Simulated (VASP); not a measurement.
**Al: single point with PBE**

System: Al, a slab with vacuum.

```
Al
1.0
     8.59135    0.00000    0.00000
     4.29567    7.44032    0.00000
     0.00000    0.00000   15.67654
Al
28
Cartesian
  1.4319 0.8267 1.0000
  4.2957 0.8267 1.0000
  7.1595 0.8267 1.0000
  2.8638 3.3068 1.0000
  5.7276 3.3068 1.0000
  8.5913 3.3068 1.0000
  4.2957 5.7869 1.0000
  7.1595 5.7869 1.0000
  10.0232 5.7869 1.0000
  0.6404 1.8046 3.4104
  3.3506 1.6366 3.2951
  6.2927 2.0868 3.2843
  2.2304 4.1152 4.4687
  4.6139 3.8805 3.8757
  7.3900 4.6082 3.3525
  3.3297 6.9669 4.0971
  5.7928 6.6810 3.1591
  9.1121 6.6812 3.3053
  -0.0138 -0.5178 6.2807
  3.0534 -0.3594 5.3617
  5.7680 0.3204 6.7116
  1.7476 1.4415 6.8458
  4.7603 2.6179 6.4319
  7.9354 2.7137 5.5561
  3.1269 4.5132 6.8782
  5.9589 4.8438 6.6397
  8.9190 5.2283 6.0291
  -1.1010 2.0824 7.6321
```

- Program: VASP 6.6.1
- Task: single point
- Functional: PBE
- Potentials or basis: VASP PAW PBE potentials, release 64 (Al)
- Cutoff: 520 eV
- k mesh: 2 × 2 × 1
- Occupations: fermi-dirac, width 0.05 eV
- Spin: no spin polarisation

| Item | Value |
| --- | --- |
| Largest force | 3.441 eV/Å |
| Band gap on the k mesh | zero (bands 42 and 43 overlap by 0.34 eV) |

Forces on the atoms (eV/Å):
```
Al   0.064  0.281 -0.299
Al   0.289 -0.237 -0.392
Al   0.145 -0.061  0.325
Al  -0.129  0.079  0.415
Al   0.045  0.221 -0.192
Al  -0.070 -0.085  0.412
Al  -0.147 -0.015  0.348
Al   0.131  0.098 -0.497
Al   0.210 -0.128  0.069
Al  -0.316  0.612 -0.157
Al  -0.134 -0.138  0.575
Al   0.608 -1.399  0.385
Al  -1.587 -0.147 -0.577
Al   0.781  1.414  0.010
Al   0.424 -0.894  0.722
Al  -1.553 -0.011 -1.680
Al  -0.242 -0.204  0.368
Al   0.764  0.240  0.362
Al   0.360  0.232  1.508
Al  -0.547  0.480  0.365
Al   0.311 -1.156 -0.637
Al  -0.135  0.879 -0.250
Al  -0.113 -0.772 -0.441
Al   0.491  1.127 -3.214
Al  -0.537  0.517 -0.001
Al   0.819  0.349 -0.433
Al   0.389 -0.468  0.227
Al  -0.320 -0.816  2.680
```

Levels at points of the mesh, in eV from the Fermi level:
| k point | band 40 | band 41 | band 42 | band 43 | band 44 | band 45 |
| --- | --- | --- | --- | --- | --- | --- |
| (0.00, 0.00, 0.00) | -0.35 | -0.20 | 0.30 | 0.36 | 0.49 | 0.69 |
| (0.50, 0.00, 0.00) | -0.35 | -0.15 | -0.05 | -0.01 | 0.13 | 0.52 |
| (0.50, 0.50, 0.00) | -0.38 | -0.28 | -0.15 | 0.01 | 0.37 | 0.43 |
| (0.00, 0.50, 0.00) | -0.28 | -0.15 | -0.05 | -0.03 | 0.33 | 0.40 |

It took 13 min on 1 thread of Intel Xeon 8259CL (shared host), peak memory 0.91 GiB.

Caveat: the k points lie up to 0.42 Å⁻¹ apart; the atoms stand as in a frame of molecular dynamics; there is no dipole correction, which matters where the two faces differ.
